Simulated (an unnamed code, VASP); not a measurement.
**Two plane-wave programs on Ag**

```xyz
7
Lattice="2.8687 0.0000 0.0000 -1.4344 2.4844 0.0000 0.0000 0.0000 29.0393" Properties=species:S:1:pos:R:3 pbc="T T T"
Ag    0.0000    0.0000    7.5000
Ag    1.4344    0.8281    9.8380
Ag    0.0000    1.6563   12.1760
Ag    1.4344    0.8281   14.5197
Ag    0.0000    1.6563   16.8577
Ag    0.0000    0.0000   19.1956
Ag    0.0000    1.6563   21.5393
```

Alike in both runs: task single point; functional PBEsol; k mesh 12 × 12 × 1; occupations gaussian, width 0.1 eV; no spin polarisation.

```csv
,VASP,unnamed code
version,VASP 6.6.1,unnamed code
potentials or method,"VASP PAW PBE potentials, release 64 (Ag)","scalar-relativistic, plane waves, PAW"
plane-wave cutoff (eV),520,420
valence electrons in the cell,77,133
```

VASP gave:

| Property | Result |
| --- | --- |
| gap on the k mesh at the Fermi level (eV) | none |
| rms of the force components (eV/Å) | 0.016 |
| work function, face that differs most (eV) | 4.66 |

**Question.** Estimate the unnamed code's values.

**Answer.** gap on the k mesh at the Fermi level (eV): none; rms of the force components (eV/Å): 0.015; work function, face that differs most (eV): 4.67.

VASP's potentials were made for PBE, not for PBEsol. Atom by atom the forces differ by 0.002 eV/Å (rms over components). A gap of «none» marks a metal or a gap that the smearing closes. VASP's potentials hold 77 valence electrons a cell and the unnamed code's 133, so a difference there can come from the potentials and not from the codes. The unnamed code's warnings: xc potential rough in thin density.

Run times:

|  | VASP | unnamed code |
| --- | --- | --- |
| wall time | not given | 31 s |
| run on | 1 core | 1 thread |
| processor | Intel Xeon 8259CL | AMD EPYC 7R43 (Zen 3) |
| launch command | `mpirun -np 1 vasp_std > vasp.out` | `dft run input.yaml --threads 1 --pin off --max-ram 2560MiB --backend cpu --events-out ev --progress --plain --runs-dir out` |

Each time is that of a single run on a shared host, so it is rough. A run may also have computed things that aren't shown. The unnamed code was a development build. These times show the scale of the cost.
